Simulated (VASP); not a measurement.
B26P27 (a cell with a defect): electric field gradients with PBE

B26P27 (a cell with a defect):

```
CELL_PARAMETERS angstrom
0.00000 6.79822 6.79822
6.79822 0.00000 6.79822
6.79822 6.79822 0.00000
ATOMIC_POSITIONS crystal
B 0.00000 0.00000 0.33333
B 0.00000 0.00000 0.66667
B 0.00000 0.33333 0.00000
B 0.00000 0.33333 0.33333
B 0.00000 0.33333 0.66667
B 0.00000 0.66667 0.00000
B 0.00000 0.66667 0.33333
B 0.00000 0.66667 0.66667
B 0.33333 0.00000 0.00000
B 0.33333 0.00000 0.33333
B 0.33333 0.00000 0.66667
B 0.33333 0.33333 0.00000
B 0.33333 0.33333 0.33333
B 0.33333 0.33333 0.66667
B 0.33333 0.66667 0.00000
B 0.33333 0.66667 0.33333
B 0.33333 0.66667 0.66667
B 0.66667 0.00000 0.00000
B 0.66667 0.00000 0.33333
B 0.66667 0.00000 0.66667
B 0.66667 0.33333 0.00000
B 0.66667 0.33333 0.33333
B 0.66667 0.33333 0.66667
B 0.66667 0.66667 0.00000
B 0.66667 0.66667 0.33333
B 0.66667 0.66667 0.66667
P 0.25000 0.25000 0.25000
P 0.25000 0.25000 0.58333
P 0.25000 0.25000 0.91667
P 0.25000 0.58333 0.25000
P 0.25000 0.58333 0.58333
P 0.25000 0.58333 0.91667
P 0.25000 0.91667 0.25000
P 0.25000 0.91667 0.58333
P 0.25000 0.91667 0.91667
P 0.58333 0.25000 0.25000
P 0.58333 0.25000 0.58333
P 0.58333 0.25000 0.91667
P 0.58333 0.58333 0.25000
P 0.58333 0.58333 0.58333
P 0.58333 0.58333 0.91667
P 0.58333 0.91667 0.25000
P 0.58333 0.91667 0.58333
P 0.58333 0.91667 0.91667
P 0.91667 0.25000 0.25000
P 0.91667 0.25000 0.58333
P 0.91667 0.25000 0.91667
P 0.91667 0.58333 0.25000
P 0.91667 0.58333 0.58333
P 0.91667 0.58333 0.91667
P 0.91667 0.91667 0.25000
P 0.91667 0.91667 0.58333
P 0.91667 0.91667 0.91667
```

This cell differs from its parent crystal: atoms taken out.

```
Program                : VASP 6.6.1
Task                   : electric field gradients
Functional             : PBE
Potentials or basis    : VASP PAW PBE potentials, release 64 (B, P)
Cutoff                 : 520 eV
k mesh                 : 3 × 3 × 3
Occupations            : fermi-dirac, width 0.01 eV
Spin                   : no spin polarisation
Dipole correction      : no
Charge                 : -3
Further INCAR settings : LREAL = Auto; ALGO = Normal; EDIFF = 1e-08; NBANDS = 138; NELECT = 216.0
```

The largest force is 0.819 eV/Å. The largest electric field gradient by atom is B -4.0, +1.1, +1.4, +0.6 (each value once); P +0.0, +9.1, -3.0, -81.0, +10.7 (each value once) V/Å².

Forces in eV/Å, atoms in the order of the input:
```
B    0.029  0.029 -0.678
B   -0.029 -0.029 -0.678
B    0.029 -0.678  0.029
B    0.123 -0.123 -0.123
B    0.678 -0.029  0.029
B   -0.029 -0.678 -0.029
B    0.678  0.029 -0.029
B    0.063 -0.063 -0.063
B   -0.678  0.029  0.029
B   -0.123  0.123 -0.123
B   -0.029  0.678  0.029
B   -0.123 -0.123  0.123
B    0.123  0.123  0.123
B    0.000  0.000 -0.006
B   -0.029  0.029  0.678
B    0.000 -0.006  0.000
B    0.006  0.000  0.000
B   -0.678 -0.029 -0.029
B    0.029  0.678 -0.029
B   -0.063  0.063 -0.063
B    0.029 -0.029  0.678
B   -0.006  0.000  0.000
B    0.000  0.006  0.000
B   -0.063 -0.063  0.063
B    0.000  0.000  0.006
B    0.063  0.063  0.063
P    0.000  0.000  0.000
P   -0.075 -0.075 -0.272
P    0.075  0.075 -0.272
P   -0.075 -0.272 -0.075
P    0.022 -0.022 -0.022
P    0.272  0.075 -0.075
P    0.075 -0.272  0.075
P    0.272 -0.075  0.075
P    0.473 -0.473 -0.473
P   -0.272 -0.075 -0.075
P   -0.022  0.022 -0.022
P    0.075  0.272 -0.075
P   -0.022 -0.022  0.022
P    0.022  0.022  0.022
P    0.000  0.000 -0.777
P    0.075 -0.075  0.272
P    0.000 -0.777  0.000
P    0.777  0.000  0.000
P   -0.272  0.075  0.075
P   -0.075  0.272  0.075
P   -0.473  0.473 -0.473
P   -0.075  0.075  0.272
P   -0.777  0.000  0.000
P    0.000  0.777  0.000
P   -0.473 -0.473  0.473
P    0.000  0.000  0.777
P    0.473  0.473  0.473
```

Levels at points of the mesh, in eV from the Fermi level:
```csv
k point,band 106,band 107,band 108,band 109,band 110,band 111
"(0.00, 0.00, 0.00)",-0.08,-0.08,-0.08,0.09,0.09,0.19
```

Electric field gradients, principal values (V/Å²):
| atom | least | middle | greatest (by size) |
| --- | --- | --- | --- |
| 1 B | 0.986 | 2.995 | -3.981 |
| 2 B | 0.986 | 2.995 | -3.981 |
| 3 B | 0.986 | 2.995 | -3.981 |
| 4 B | -0.573 | -0.573 | 1.146 |
| 5 B | 0.986 | 2.995 | -3.981 |
| 6 B | 0.986 | 2.995 | -3.981 |
| 7 B | 0.986 | 2.995 | -3.981 |
| 8 B | -0.682 | -0.683 | 1.365 |
| 9 B | 0.986 | 2.995 | -3.981 |
| 10 B | -0.573 | -0.573 | 1.146 |
| 11 B | 0.986 | 2.995 | -3.981 |
| 12 B | -0.573 | -0.573 | 1.146 |
| 13 B | -0.573 | -0.573 | 1.146 |
| 14 B | -0.073 | -0.559 | 0.632 |
| 15 B | 0.986 | 2.995 | -3.981 |
| 16 B | -0.073 | -0.559 | 0.632 |
| 17 B | -0.073 | -0.559 | 0.632 |
| 18 B | 0.986 | 2.995 | -3.981 |
| 19 B | 0.986 | 2.995 | -3.981 |
| 20 B | -0.682 | -0.683 | 1.365 |
| 21 B | 0.986 | 2.995 | -3.981 |
| 22 B | -0.073 | -0.559 | 0.632 |
| 23 B | -0.073 | -0.559 | 0.632 |
| 24 B | -0.682 | -0.683 | 1.365 |
| 25 B | -0.073 | -0.559 | 0.632 |
| 26 B | -0.683 | -0.683 | 1.365 |
| 27 P | 0.000 | 0.000 | 0.000 |
| 28 P | -1.826 | -7.316 | 9.141 |
| 29 P | -1.826 | -7.316 | 9.141 |
| 30 P | -1.826 | -7.316 | 9.141 |
| 31 P | 1.510 | 1.511 | -3.021 |
| 32 P | -1.826 | -7.316 | 9.142 |
| 33 P | -1.826 | -7.316 | 9.141 |
| 34 P | -1.826 | -7.316 | 9.142 |
| 35 P | 40.487 | 40.488 | -80.975 |
| 36 P | -1.826 | -7.316 | 9.141 |
| 37 P | 1.510 | 1.511 | -3.021 |
| 38 P | -1.826 | -7.316 | 9.142 |
| 39 P | 1.510 | 1.511 | -3.021 |
| 40 P | 1.511 | 1.511 | -3.022 |
| 41 P | -5.119 | -5.576 | 10.695 |
| 42 P | -1.826 | -7.316 | 9.142 |
| 43 P | -5.119 | -5.576 | 10.695 |
| 44 P | -5.119 | -5.576 | 10.695 |
| 45 P | -1.826 | -7.316 | 9.141 |
| 46 P | -1.826 | -7.316 | 9.142 |
| 47 P | 40.487 | 40.488 | -80.975 |
| 48 P | -1.826 | -7.316 | 9.142 |
| 49 P | -5.119 | -5.576 | 10.695 |
| 50 P | -5.119 | -5.576 | 10.695 |
| 51 P | 40.487 | 40.488 | -80.975 |
| 52 P | -5.119 | -5.576 | 10.695 |
| 53 P | 40.488 | 40.488 | -80.975 |

It took 2.1 min on 1 × NVIDIA H100 80GB with 1 thread of AMD EPYC 7R13 Processor (Zen 3) (shared host), peak memory 1.6 GiB.

Caveat: the cell carries a net charge on a neutralising background, which shifts energy and pressure; the cell differs from its parent crystal (atoms taken out); the cell is charged against a uniform background, so pressure and absolute levels hang on convention; without QUAD_EFG the Cq values of the log hold for a quadrupole moment of 1 mb, not for the nuclei.
